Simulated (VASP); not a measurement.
Wanted: the native input for a VASP 6.6.1 run.

```
Task                   : single point
Functional             : r2SCAN
Potentials or basis    : VASP PAW PBE potentials, release 64 (V_sv, H)
Cutoff                 : 550 eV
k mesh                 : 16 × 16 × 16
Occupations            : fermi-dirac, width 0.08 eV
Spin                   : no spin polarisation
Dipole correction      : no
Further INCAR settings : ALGO = Normal; EDIFF = 1e-06; NBANDS = 14
```

VH:

```
V H
1.0
     0.00000    1.96154    1.96154
     1.96154    0.00000    1.96154
     1.96154    1.96154    0.00000
V H
1 1
Direct
  0.00000 0.00000 0.00000
  0.50000 0.50000 0.50000
```

These files were run (other wordings do the same):

POSCAR

```
VH
1.0
    0.0000000000      1.9615387646      1.9615387646
    1.9615387646      0.0000000000      1.9615387646
    1.9615387646      1.9615387646      0.0000000000
V H
1 1
Direct
    0.0000000000      0.0000000000      0.0000000000
    0.5000000000      0.5000000000      0.5000000000
```

INCAR.step1

```
PREC = Accurate
ENCUT = 550
ISMEAR = -1
SIGMA = 0.08
LREAL = F
LASPH = T
NELM = 120
NBANDS = 14
GGA = PE
ALGO = Normal
EDIFF = 1E-5
LWAVE = T
LCHARG = F
GGA_COMPAT = F
```

INCAR.step2

```
PREC = Accurate
ENCUT = 550
EDIFF = 1E-6
ISMEAR = -1
SIGMA = 0.08
LREAL = F
LASPH = T
NELM = 120
ALGO = Normal
ISIF = 2
LWAVE = F
LCHARG = F
METAGGA = R2SCAN
LMIXTAU = T
NBANDS = 14
ISTART = 1
GGA_COMPAT = F
```

KPOINTS

```
Automatic mesh
0
Gamma
  16 16 16
```

Potentials or basis: VASP PAW PBE potentials, release 64 (V_sv, H).

Launch:

```sh
$ cat potpaw_PBE.64/V_sv/POTCAR potpaw_PBE.64/H/POTCAR > POTCAR
$ cp INCAR.step1 INCAR
$ mpirun -np 1 vasp_std > vasp.out
$ cp INCAR.step2 INCAR
$ mpirun -np 1 vasp_std > vasp.out
```

Results of the run:

```yaml
Pressure: 0.7 GPa
Band_gap_on_the_k_mesh: zero (bands 7 and 8 overlap by 1.97 eV)
```

Caveat: the PAW data sets were made with another functional, which shifts forces and pressure a little.

Run time: 110 s on 1 thread of Intel Xeon 8481C, with other jobs on the host, peak memory 0.17 GiB.
